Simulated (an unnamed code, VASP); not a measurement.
# Two plane-wave programs on Al

Contents of INCAR:

```
PREC     = Accurate       # precision mode
ENCUT    = 520            # plane-wave cutoff, eV
EDIFF    = 1E-7           # SCF threshold, eV
ISMEAR   = 0              # smearing method
SIGMA    = 0.15           # smearing width, eV
LREAL    = F              # projectors in reciprocal space
LASPH    = T              # aspherical terms in the spheres
NELM     = 100            # most SCF steps
ALGO     = Fast           # electronic algorithm
ISIF     = 2              # what is computed and relaxed
LWAVE    = F              # write WAVECAR
LCHARG   = T              # write CHGCAR
GGA      = PE             # functional
IVDW     = 12             # dispersion correction
LELF     = T              # ELF
LVHAR    = T            
NBANDS   = 22             # bands
```

Contents of KPOINTS:

```
Automatic mesh
0
Gamma
  14 14 14
```

POSCAR

```
Al
1.0
   -3.9827256583      3.9827256583      0.0000000000
   -3.9827256583      0.0000000000      3.9827256583
    0.0000000000      3.9827256583      3.9827256583
Al
8
Direct
   -0.0282469870     -0.0282469870      0.0282469870
    0.5000000000      0.0000000000      0.0000000000
    0.0000000000      0.5000000000      0.0000000000
    0.0000000000      0.0000000000      0.5000000000
    0.5000000000      0.5000000000      0.0000000000
    0.5000000000      0.0000000000      0.5000000000
    0.0000000000      0.5000000000      0.5000000000
    0.5000000000      0.5000000000      0.5000000000
```

Input for the unnamed code:

```yaml
crystal:
  lattice:
    - [-3.9827256583, 3.9827256583, 0.0]
    - [-3.9827256583, 0.0, 3.9827256583]
    - [0.0, 3.9827256583, 3.9827256583]
  atoms:
    - { symbol: Al, position: [-0.028246987, -0.028246987, 0.028246987] }
    - { symbol: Al, position: [0.5, 0.0, 0.0] }
    - { symbol: Al, position: [0.0, 0.5, 0.0] }
    - { symbol: Al, position: [0.0, 0.0, 0.5] }
    - { symbol: Al, position: [0.5, 0.5, 0.0] }
    - { symbol: Al, position: [0.5, 0.0, 0.5] }
    - { symbol: Al, position: [0.0, 0.5, 0.5] }
    - { symbol: Al, position: [0.5, 0.5, 0.5] }
basis:
  ecutwfc: 420
kpoints:
  mp_grid: { grid: [14, 14, 14] }
hamiltonian:
  xc: pbe
  dispersion: d3bj
scf:
  occupations: { method: gaussian, width: 0.15 }
output:
  forces: true
  stress: true
  eigenvalues: true
```

Alike in both runs: task single point; functional PBE; dispersion D3(BJ); k mesh 14 × 14 × 14; occupations gaussian, width 0.15 eV; no spin polarisation.

|  | VASP | unnamed code |
| --- | --- | --- |
| version | VASP 6.6.1 | unnamed code |
| potentials or method | VASP PAW PBE potentials, release 64 (Al) | scalar-relativistic, plane waves, PAW |
| plane-wave cutoff (eV) | 520 | 420 |
| valence electrons in the cell | 24 | 24 |

```tsv
	VASP	unnamed code	unnamed code less VASP
gap on the k mesh at the Fermi level (eV)	none	none	-
pressure (GPa)	0.5	0.6	+0.04
traceless stress, the component that is largest in VASP (GPa)	0.09	0.08	-0.002
rms of the force components (eV/Å)	0.326	0.326	+0.0001
```

Atom by atom the forces differ by 0.000 eV/Å (rms over components). A gap of «none» marks a metal or a gap that the smearing closes.

Run times:

|  | unnamed code | VASP |
| --- | --- | --- |
| wall time | 12 s | not given |
| run on | 1 thread | 1 core |
| processor | AMD EPYC 9R45 (Zen 5) | Intel Xeon 8259CL |
| launch command | `dft run input.yaml --threads 1 --pin off --max-ram 2560MiB --backend cpu --events-out ev --progress --plain --runs-dir out` | `mpirun -np 1 vasp_std > vasp.out` |

Each run was timed once on a shared host, so it is rough. A time includes anything else that the run computed. The unnamed code was a development build.
